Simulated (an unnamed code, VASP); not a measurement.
Na3WClO4: VASP beside the unnamed code

```
Na W Cl O
1.0
     7.51810    0.00000    0.00000
     0.00000    7.51810    0.00000
     0.00000    0.00000    5.46720
Na W Cl O
6 2 2 8
Direct
  0.50000 0.00000 0.36329
  0.00000 0.50000 0.63671
  0.75000 0.25000 0.00000
  0.25000 0.25000 0.00000
  0.25000 0.75000 0.00000
  0.75000 0.75000 0.00000
  0.00000 0.00000 0.50000
  0.50000 0.50000 0.50000
  0.50000 0.00000 0.84534
  0.00000 0.50000 0.15466
  0.80946 0.00000 0.30222
  0.50000 0.30946 0.30222
  0.19054 0.00000 0.30222
  0.50000 0.69054 0.30222
  0.30946 0.50000 0.69778
  0.00000 0.19054 0.69778
  0.69054 0.50000 0.69778
  0.00000 0.80946 0.69778
```

Change from the starting cell: z stretched by +2 %, ions relaxed.

Alike in both runs: functional PBE; k mesh 3 × 3 × 4; occupations fermi-dirac, width 0.02 eV; no spin polarisation.

The unnamed code relaxed the structure, and its values are those at the end. VASP's run is a single point on that final structure, the one shown.

```csv
,VASP,unnamed code
version,VASP 6.6.1,unnamed code
potentials or method,"VASP PAW PBE potentials, release 64 (Na_pv, W_sv, Cl, O)","plane-wave PAW, scalar-relativistic"
plane-wave cutoff (eV),520,420
valence electrons in the cell,132,144
```

|  | VASP | unnamed code | unnamed code less VASP |
| --- | --- | --- | --- |
| gap on the k mesh at the Fermi level (eV) | 4.59 | 4.60 | +0.004 |
| pressure (GPa) | 1.3 | 0.4 | -0.90 |
| rms of the force components (eV/Å) | 0.152 | 0.004 | -0.1479 |

One of these differences is far larger than is usual between the two programs; its cause wasn't traced. VASP's potentials hold 132 valence electrons a cell and the unnamed code's 144, so a difference there can come from the potentials and not from the codes. The unnamed code's warnings: stress scf threshold loose.

Neither program's run includes spin-orbit coupling.

Cost of the runs:

- unnamed code: 28 s of wall time on 2 threads of an Arm Neoverse V2, started by `dft run input.yaml --threads 2 --pin off --max-ram 5120MiB --backend cpu --events-out ev --progress --plain --runs-dir out`.

Each time is that of a single run on a host shared with other jobs, which can slow it. The unnamed code's time covers its whole relaxation, of 3 steps. The unnamed code was a development build.
